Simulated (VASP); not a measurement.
# InAs in VASP: a series of runs, part 2 of 2

VASP 6.6.1.

## 3. Single point, PBE

INCAR

```
SYSTEM = InAs
PREC = Accurate
ENCUT = 400
EDIFF = 1E-6
ISMEAR = 0
SIGMA = 0.01
LREAL = .FALSE.
LASPH = .TRUE.
NELM = 120
ALGO = Normal
ISIF = 2
LWAVE = .FALSE.
LCHARG = .FALSE.
LDIPOL = .TRUE.
IDIPOL = 3
DIPOL = 0.5 0.5 0.333
GGA = PE
NBANDS = 16
GGA_COMPAT = .FALSE.
NELMDL = -8
```

KPOINTS

```
regular mesh
0
G
  6 6 1
  0 0 0
```

POSCAR

```
InAs
1.0
    4.3155702627      0.0000000000      0.0000000000
   -2.1577851313      3.7373934793      0.0000000000
    0.0000000000      0.0000000000     24.6000000000
In As
1 1
Direct
    0.3333333333      0.6666666667      0.3210444622
    0.6666666667      0.3333333333      0.3456222045
```

Potentials or basis: VASP PAW PBE potentials, release 64 (In_d, As).

The run is started by

```
$ cat potpaw_PBE.64/In_d/POTCAR potpaw_PBE.64/As/POTCAR > POTCAR
$ mpirun -np 1 vasp_std > vasp.out
```

OUTCAR:

```text
SYSTEM = InAs
   PREC = Accurate
   ENCUT = 400
   EDIFF = 1E-6
   ISMEAR = 0
   LREAL = .FALSE.
   LASPH = .TRUE.
   NELM = 120
   ISIF = 2
   GGA = PE
   NELMDL = -8

 ion  position               nearest neighbor table
   1  0.333  0.667  0.321-   2 2.56   2 2.56   2 2.56
   2  0.667  0.333  0.346-   1 2.56   1 2.56   1 2.56

  LATTYP: Found a hexagonal cell.
 ALAT       =     4.3155702627
 C/A-ratio  =     5.7002895336

  Lattice vectors:

 A1 = (   4.3155702627,   0.0000000000,   0.0000000000)
 A2 = (  -2.1577851313,   3.7373934793,   0.0000000000)
 A3 = (   0.0000000000,   0.0000000000,  24.6000000000)

Analysis of symmetry for initial positions (statically):
=====================================================================
 Subroutine PRICEL returns:
 Original cell was already a primitive cell.

 Routine SETGRP: Setting up the symmetry group for a
 hexagonal supercell.

 Subroutine GETGRP returns: Found  6 space group operations
 (whereof  6 operations were pure point group operations)
 out of a pool of 24 trial point group operations.

The static configuration has the point symmetry C_3v.

Analysis of symmetry for dynamics (positions and initial velocities):
=====================================================================
 Subroutine PRICEL returns:
 Original cell was already a primitive cell.

 Routine SETGRP: Setting up the symmetry group for a
 hexagonal supercell.

 Subroutine GETGRP returns: Found  6 space group operations
 (whereof  6 operations were pure point group operations)
 out of a pool of 24 trial point group operations.

The dynamic configuration has the point symmetry C_3v.

 Subroutine INISYM returns: Found  6 space group operations
 (whereof  6 operations are pure point group operations),
 and found     1 'primitive' translations

----------------------------------------------------------------------------------------

                                     Primitive cell

  volume of cell :     396.7730

  direct lattice vectors                    reciprocal lattice vectors
     4.315570263  0.000000000  0.000000000     0.231719087  0.133783077  0.000000000
    -2.157785131  3.737393479  0.000000000     0.000000000  0.267566154  0.000000000
     0.000000000  0.000000000 24.600000000     0.000000000  0.000000000  0.040650407

  length of vectors
     4.315570263  4.315570263 24.600000000     0.267566154  0.267566154  0.040650407

  position of ions in fractional coordinates (direct lattice)
     0.333333333  0.666666667  0.321044462
     0.666666667  0.333333333  0.345622205

  ion indices of the primitive-cell ions
   primitive index   ion index
                 1           1
                 2           2

----------------------------------------------------------------------------------------

 KPOINTS: regular mesh

Automatic generation of k-mesh.
 Grid dimensions read from file:
 generate k-points for:    6    6    1

 Generating k-lattice:

  Cartesian coordinates                     Fractional coordinates (reciprocal lattice)
     0.038619848  0.022297180  0.000000000     0.166666667  0.000000000  0.000000000
     0.000000000  0.044594359  0.000000000     0.000000000  0.166666667  0.000000000
     0.000000000  0.000000000  0.040650407     0.000000000  0.000000000  1.000000000

  Length of vectors
     0.044594359  0.044594359  0.040650407

  Shift w.r.t. Gamma in fractional coordinates (k-lattice)
     0.000000000  0.000000000  0.000000000

 Subroutine IBZKPT returns following result:
 ===========================================

 Found      7 irreducible k-points:

 Following reciprocal coordinates:
            Coordinates               Weight
  0.000000  0.000000  0.000000      1.000000
  0.166667  0.000000  0.000000      6.000000
  0.333333 -0.000000  0.000000      6.000000
  0.500000  0.000000  0.000000      3.000000
  0.166667  0.166667  0.000000      6.000000
  0.333333  0.166667  0.000000     12.000000
  0.333333  0.333333  0.000000      2.000000
   k-points           NKPTS =      7   k-points in BZ     NKDIM =      7   number of bands    NBANDS=     16
   number of dos      NEDOS =    301   number of ions     NIONS =      2
   total plane-waves  NPLWV = 125440
   dimension x,y,z NGX =    28 NGY =   28 NGZ =  160
   dimension x,y,z NGXF=    56 NGYF=   56 NGZF=  320
   ions per type =               1   1
   NGX,Y,Z   is equivalent  to a cutoff of  10.79, 10.79, 10.81 a.u.
   NGXF,Y,Z  is equivalent  to a cutoff of  21.57, 21.57, 21.63 a.u.
 SYSTEM =  InAs
   PREC   = accura    normal or accurate (medium, high low for compatibility)
   ISTART =      0    job   : 0-new  1-cont  2-samecut
   ICHARG =      2    charge: 1-file 2-atom 10-const
   ISPIN  =      1    spin polarized calculation?
   LNONCOLLINEAR =      F non collinear calculations
   LSORBIT =      F    spin-orbit coupling
   LASPH  =      T    aspherical Exc in radial PAW
   ENCUT  =  400.0 eV  29.40 Ry    5.42 a.u.   7.04  7.04 40.12*2*pi/ulx,y,z
   NELM   =    120;   NELMIN=  2; NELMDL= -8     # of ELM steps
   EDIFF  = 0.1E-05   stopping-criterion for ELM
   LREAL  =      F    real-space projection
   EDIFFG = 0.1E-04   stopping-criterion for IOM
   NSW    =      0    number of steps for IOM
   IBRION =     -1    ionic relax: 0-MD 1-quasi-New 2-CG
   NFREE  =      0    steps in history (QN), initial steepest desc. (CG)
   ISIF   =      2    stress and relaxation
   ISYM   =      2    0-nonsym 1-usesym 2-fastsym
   POTIM  = 0.5000    time-step for ionic-motion
   TEBEG  =    0.0;   TEEND  =   0.0 temperature during run
   PSTRESS=    0.0 pullay stress
   NELECT =      18.0000    total number of electrons
   NUPDOWN=      -1.0000    fix difference up-down
   EMIN   =  10.00;   EMAX   =-10.00  energy-range for DOS
   EFERMI =   0.00;   METHOD = LEGACY
   ISMEAR =     0;   SIGMA  =   0.01  broadening in eV -4-tet -1-fermi 0-gaus
   EFERMI_NEDOS =   21; number of points for ismear=-14 and -15
   IALGO  =     38    algorithm
   IMIX   =      4    mixing-type and parameters
     AMIX     =   0.40;   BMIX     =  1.00
     AMIX_MAG =   1.60;   BMIX_MAG =  1.00
  volume/ion in A,a.u.               =     198.39      1338.78
  Fermi-wavevector in a.u.,A,eV,Ry     =   0.583873  1.103360  4.638328  0.340908
  Thomas-Fermi vector in A             =   1.629345
   LORBIT       =      0    0 simple, 1 ext, 2 COOP (PROOUT), +10 PAW based schemes
   GGA     = PE    functional components
   LHFCALC =     F    Hartree Fock is set to
   AEXX    =    0.0000 exact exchange contribution
   IVDW    =     0    specifies the selected vdW correction
   LEPSILON=     F    determine dielectric tensor
   LRPA    =     F    only Hartree local field effects (RPA)
 non-spin polarized calculation
 Gauss-broadening in eV      SIGMA  =   0.01
  energy-cutoff  :      400.00
  volume of cell :      396.77
 maximum number of plane-waves:      7241
   NGX = 15   NGY = 15   NGZ = 81

 number of electron      17.9999993 magnetization

 dipolmoment           0.000000      0.000000      0.077861 electrons x Angstroem

 Free energy of the ion-electron system (eV)
  ---------------------------------------------------
  ext. energy  EPLUGINS =         0.00000000
  ---------------------------------------------------
  free energy    TOTEN  =        -6.89083327 eV

  energy without entropy =       -6.89083327  energy(sigma->0) =       -6.89083327

 E-fermi :  -3.6672     XC(G=0):  -1.7957

 val. band max:       -3.7661927419   @ k =   0.3333   0.3333   0.0000
 cond. band min:      -2.9670395820   @ k =   0.0000   0.0000   0.0000
 fundamental gap:      0.7991531599
 Fermi energy:        -3.6671701571

 k-point     1 :       0.0000    0.0000    0.0000
  band No.  band energies     occupation
      1     -17.9040      2.00000
      2     -17.7797      2.00000
      3     -17.7797      2.00000
      4     -17.6930      2.00000
      5     -17.6930      2.00000
      6     -14.2433      2.00000
[... 8 lines left out ...]
     15       1.2944      0.00000
     16       1.6636      0.00000
[... 96 lines left out ...]
 k-point     7 :       0.3333    0.3333    0.0000
  band No.  band energies     occupation
      1     -17.8975      2.00000
      2     -17.7916      2.00000
      3     -17.7639      2.00000
      4     -17.7037      2.00000
      5     -17.6630      2.00000
      6     -12.9383      2.00000
[... 8 lines left out ...]
     15       3.7219      0.00000
     16       3.8391      0.00000

------------------------ aborting loop because EDIFF is reached ----------------------------------------

 vacuum level on the upper side and lower side of the slab       (xc-potential included)         0.420        -0.432

  FORCE on cell =-STRESS in cart. coord.  units (eV):
  Direction    XX          YY          ZZ          XY          YZ          ZX
  --------------------------------------------------------------------------------------
  -------------------------------------------------------------------------------------
  Total        0.8698060      0.8698060      0.1010450      0.0000000      0.0000000      0.0000000
  in kB        3.5122940      3.5122940      0.4080218      0.0000000      0.0000000      0.0000000
  external PRESSURE =       2.4775366 kB  Pullay stress =       0.0000000 kB

 VOLUME and BASIS-vectors are now :
 -----------------------------------------------------------------------------
  energy-cutoff  :      400.00
  volume of cell :      396.77
      direct lattice vectors                 reciprocal lattice vectors
     4.315570263  0.000000000  0.000000000     0.231719087  0.133783077  0.000000000
    -2.157785131  3.737393479  0.000000000     0.000000000  0.267566154  0.000000000
     0.000000000  0.000000000 24.600000000     0.000000000  0.000000000  0.040650407

 POSITION                                       TOTAL-FORCE (eV/Angst)
 -----------------------------------------------------------------------------------
     -0.00000      2.49160      7.89769         0.000000     -0.000000     -0.198621
      2.15779      1.24580      8.50231        -0.000000      0.000000      0.198621
 -----------------------------------------------------------------------------------
    total drift:                               -0.000001     -0.000000     -0.000283

  FREE ENERGIE OF THE ION-ELECTRON SYSTEM (eV)
  ---------------------------------------------------
  free  energy   TOTEN  =        -6.8908332672 eV

  energy  without entropy=       -6.8908332672  energy(sigma->0) =       -6.89083327

 vacuum level on the upper side and lower side of the slab         1.695         0.796
```

OSZICAR:

```text
N       E                     dE             d eps       ncg     rms          rms(c)
DAV:   1     0.960926428402E+02    0.96093E+02   -0.59154E+03   264   0.630E+02
DAV:   2     0.121123989415E+01   -0.94881E+02   -0.92393E+02   272   0.192E+02
DAV:   3    -0.711530976600E+01   -0.83265E+01   -0.82917E+01   288   0.630E+01
[... 16 lines left out ...]
DAV:  20    -0.689075155224E+01   -0.84228E-04   -0.41413E-06   216   0.677E-03    0.243E-03
DAV:  21    -0.689081004475E+01   -0.58493E-04   -0.40993E-06   208   0.445E-03    0.869E-04
DAV:  22    -0.689082429282E+01   -0.14248E-04   -0.51517E-07   240   0.201E-03    0.622E-04
DAV:  23    -0.689083269577E+01   -0.84029E-05   -0.41003E-07   224   0.158E-03    0.298E-04
DAV:  24    -0.689083326715E+01   -0.57139E-06   -0.77651E-09   248   0.551E-04
   1 F= -.68908333E+01 E0= -.68908333E+01  d E =-.815694E-46
```

It took 62 s on 1 thread of Intel Xeon 8481C, shared host; peak memory 0.35 GiB.

What came out:

| Quantity | Value |
| --- | --- |
| Free energy | -6.8908 eV |
| Largest force | 0.199 eV/Å |
| Band gap on the k mesh | 0.80 eV (least direct gap 0.84 eV) |

Forces in eV/Å, atoms in the order of the input:
```
In   0.000  0.000 -0.199
As   0.000  0.000  0.199
```

Caveat: semilocal functionals underestimate gaps, and a narrow one can read as zero; spin-orbit coupling is left out, which moves the levels of the heavy elements.

## 4. Single point, LDA

INCAR

```
SYSTEM = InAs
PREC = Accurate ; ENCUT = 400
EDIFF = 1E-6 ; ISMEAR = 0
SIGMA = 0.01 ; LREAL = .FALSE.
LASPH = .TRUE. ; NELM = 120
ALGO = Normal ; ISIF = 2
LWAVE = .FALSE. ; LCHARG = .FALSE.
LDIPOL = .TRUE. ; IDIPOL = 3
DIPOL = 0.5 0.5 0.333 ; GGA = CA
NBANDS = 16 ; GGA_COMPAT = .FALSE.
NELMDL = -8
```

KPOINTS is that of step 3.

POSCAR is that of step 3.

Potentials or basis: VASP PAW LDA potentials, release 64 (In_d, As).

The run is started by

```
$ cat potpaw_LDA.64/In_d/POTCAR potpaw_LDA.64/As/POTCAR > POTCAR
$ mpirun -np 1 vasp_std > vasp.out
```

Wall time 63 s (1 thread of Intel Xeon 8481C, shared host); peak memory 0.28 GiB.

Results (log left out):

```yaml
Free_energy: -7.9315 eV
Largest_force: 0.035 eV/Å
Band_gap_on_the_k_mesh: 0.64 eV (least direct gap 0.70 eV)
```

Forces on the atoms (eV/Å):
```
In   0.000  0.000  0.035
As   0.000  0.000 -0.035
```

Levels at points of the mesh, in eV from the valence-band top:
```tsv
k point	band 7	band 8	band 9	band 10	band 11	band 12
(0.00, 0.00, 0.00)	-2.24	-0.06	-0.06	0.64	3.38	4.92
(0.50, 0.00, 0.00)	-5.20	-1.36	-0.43	1.72	2.58	5.94
```

Caveat: semilocal functionals underestimate gaps, and a narrow one can read as zero; spin-orbit coupling is left out, which moves the levels of the heavy elements.
